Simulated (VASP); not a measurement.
Input of a VASP 6.6.1 run:

The input INCAR:

```
  PREC = Accurate
  ENCUT = 520
  EDIFF = 1E-6
  ISMEAR = 0
  SIGMA = 0.1
  LREAL = False
  LASPH = True
  NELM = 80
  ALGO = Normal
  ISIF = 2
  LWAVE = False
  LCHARG = True
  GGA = PE
  LELF = True
  LVHAR = True
  NBANDS = 18
```

Contents of KPOINTS:

```
Automatic mesh
0
Gamma
  4 4 6
```

The input POSCAR:

```
PtSe2
1.0
    2.7130915752     -3.6940126989      0.0000000000
    2.7130915752      3.6940126989      0.0000000000
    0.0000000000      0.0000000000      3.7094250778
Pt Se
1 2
Direct
    0.0000000000      0.0000000000      0.4060164866
    0.5000000000      0.0000000000      0.6649789917
    0.0000000000      0.5000000000      0.6649789917
```

Potentials or basis: VASP PAW PBE potentials, release 64 (Pt, Se).

Run with:

```console
$ cat potpaw_PBE.64/Pt/POTCAR potpaw_PBE.64/Se/POTCAR > POTCAR
$ mpirun -np 1 vasp_std > vasp.out
```

What does it give for the pressure?

0.0 GPa.

Estimate the largest force.

0.026 eV/Å.

Predict the band gap on the k mesh.

zero (bands 11 and 12 overlap by 0.88 eV).

Forces on the atoms (eV/Å):
```
Pt   0.000  0.000 -0.026
Se   0.000  0.000  0.013
Se   0.000  0.000  0.013
```

Caveat: spin-orbit coupling is left out, which moves the levels of the heavy elements.

The PBE single point behind this (3 atoms in its input) took 14 s (wall time) on one MPI rank of Intel Xeon 6975P-C (Granite Rapids). The host was shared, so the time is rough.
